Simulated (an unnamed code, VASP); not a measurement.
## Y in VASP and in the unnamed code

Contents of INCAR:

```
SYSTEM = Y
ALGO = Normal
EDIFF = 1E-7
ENCUT = 520
GGA = PE
ISIF = 2
ISMEAR = 0
LASPH = .True.
LCHARG = .False.
LREAL = .False.
LWAVE = .False.
NBANDS = 18
NELM = 100
PREC = Accurate
SIGMA = 0.6
```

File KPOINTS:

```
k-points
0
Gamma
  10 10 6
  0 0 0
```

POSCAR

```
Y
1.0
    3.6535431712      0.0000000000      0.0000000000
   -1.8267715856      3.1640612001      0.0000000000
    0.0000000000      0.0000000000      5.6988610241
Y
2
Direct
    0.3333333333      0.6666666667      0.2500000000
    0.6666666667      0.3333333333      0.7500000000
```

Input for the unnamed code:

```yaml
crystal:
  lattice:
    - [3.6535431712, 0.0, 0.0]
    - [-1.8267715856, 3.1640612001, 0.0]
    - [0.0, 0.0, 5.6988610241]
  atoms:
    - { symbol: "Y", position: [0.3333333333, 0.6666666667, 0.25] }
    - { symbol: "Y", position: [0.6666666667, 0.3333333333, 0.75] }
hamiltonian:
  xc: pbe
  pseudopotentials:
    kind: paw
    paw:
      "Y": "pseudopotentials/Y.paw"
basis:
  ecutwfc: 420
  fft_grid_basis: typed
kpoints:
  mp_grid: { grid: [10, 10, 6], shift: [0, 0, 0] }
magnetization:
  spin_polarized: false
scf:
  occupations: { method: gaussian, width: 0.6 }
  lower_state_search: "off"
output:
  stress: true
```

Alike in both runs: task single point; functional PBE; k mesh 10 × 10 × 6; occupations gaussian, width 0.6 eV; no spin polarisation.

|  | VASP | unnamed code |
| --- | --- | --- |
| version | VASP 6.6.1 | unnamed code |
| potentials or method | VASP PAW PBE potentials, release 64 (Y_sv) | plane waves (420 eV) with PAW, scalar-relativistic |
| plane-wave cutoff (eV) | 520 | 420 |
| valence electrons in the cell | 22 | 22 |

VASP gave:

| Item | Value |
| --- | --- |
| pressure (GPa) | 0.3 |
| traceless stress, the component that is largest in VASP (GPa) | 0.49 |

Problem. Which values does the unnamed code return?

Solution. Pressure (GPa): 0.4; traceless stress, the component that is largest in VASP (GPa): 0.49.

The functional is the same, so the differences come from potentials, cutoffs and numerics.

Time and hardware:

|  | VASP | unnamed code |
| --- | --- | --- |
| wall time | not given | 4.1 s |
| run on | 1 core | 1 thread |
| processor | Intel Xeon 8259CL | Intel Xeon Platinum 8259CL (Skylake/Cascade Lake) |
| launch command | `mpirun -np 1 vasp_std > vasp.out` | `dft run input.yaml --threads 1 --pin off --max-ram 3584MiB --backend cpu --events-out ev --progress --plain --runs-dir out` |

Each time is that of a single run on a shared host, so it is rough. A time includes anything else that the run computed. The unnamed code was a development build.
